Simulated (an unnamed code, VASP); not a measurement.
## V in VASP and in the unnamed code

```xyz
2
Lattice="-3.1847 3.1847 1.2044 3.1847 -3.1847 1.2044 1.7877 1.7877 -1.2044" Properties=species:S:1:pos:R:3 pbc="T T T"
V     4.9723   -1.3969    0.0000
V    -0.6984    2.4861    0.6022
```

Alike in both runs: task single point; functional LDA; k mesh 17 × 17 × 14; occupations fermi-dirac, width 0.1 eV; no spin polarisation.

```csv
,VASP,unnamed code
version,VASP 6.6.1,unnamed code
potentials or method,"VASP PAW LDA potentials, release 64 (V_sv), cutoff 520 eV","plane waves (420 eV) with PAW, scalar-relativistic"
valence electrons in the cell,26,26
```

The unnamed code gave:

| Property | Result |
| --- | --- |
| pressure (GPa) | -13.5 |
| traceless stress, the component that is largest in VASP (GPa) | -0.45 |

Question: Which values does VASP return?

Answer: Pressure (GPa): -13.1; traceless stress, the component that is largest in VASP (GPa): -0.45.

LDA's correlation is that of Perdew and Zunger in VASP and of Perdew and Wang (1992) in the unnamed code.

Time and hardware:

- unnamed code: 11 s of wall time on 2 threads of an Arm Neoverse V2, started by `dft run input.yaml --threads 2 --pin off --max-ram 5120MiB --backend cpu --events-out ev --progress --plain --runs-dir out`.

Each run was timed once on a host shared with other jobs, which can slow it. A time includes anything else that the run computed. The unnamed code was a development build.
